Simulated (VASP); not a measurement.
Input of a VASP 6.6.1 run:

File INCAR:

```
SYSTEM = I
PREC = Accurate
ENCUT = 500
EDIFF = 1E-6
ISMEAR = 1
SIGMA = 0.1
LREAL = .FALSE.
LASPH = .TRUE.
NELM = 120
ALGO = Normal
ISIF = 2
LWAVE = .FALSE.
LCHARG = .FALSE.
GGA = PE
NBANDS = 10
GGA_COMPAT = .FALSE.
```

File KPOINTS:

```
Automatic mesh
0
G
  8 8 8
  0 0 0
```

The input POSCAR:

```
I
1.0
    0.0000000000      2.3656004400      3.9098401300
    2.1922454700      0.0000000000      3.9098401300
    2.1922454700      2.3656004400      0.0000000000
I
1
Direct
    0.0000000000      0.0000000000      0.0000000000
```

Potentials or basis: VASP PAW PBE potentials, release 64 (I).

Launch:

```console
$ cat potpaw_PBE.64/I/POTCAR > POTCAR
$ mpirun -np 1 vasp_std > vasp.out
```

Problem. Predict the pressure.

Solution. 0.4 GPa.

Problem. What does it give for the band gap on the k mesh?

Solution. Zero (an odd number of electrons rules out a gap without spin polarisation).

Stress tensor (GPa, compression positive):
```
0.30 0.00 0.00
0.00 0.14 0.00
0.00 0.00 0.90
```

Caveat: spin-orbit coupling is left out, which moves the levels of the heavy elements; an odd number of electrons without spin polarisation forces a metal; a magnetic or distorted state may lie lower.

The PBE single point behind this took 32 s (wall time) on one MPI rank of Intel Xeon Platinum 8375C (Ice Lake). The host was shared, so the time is rough.
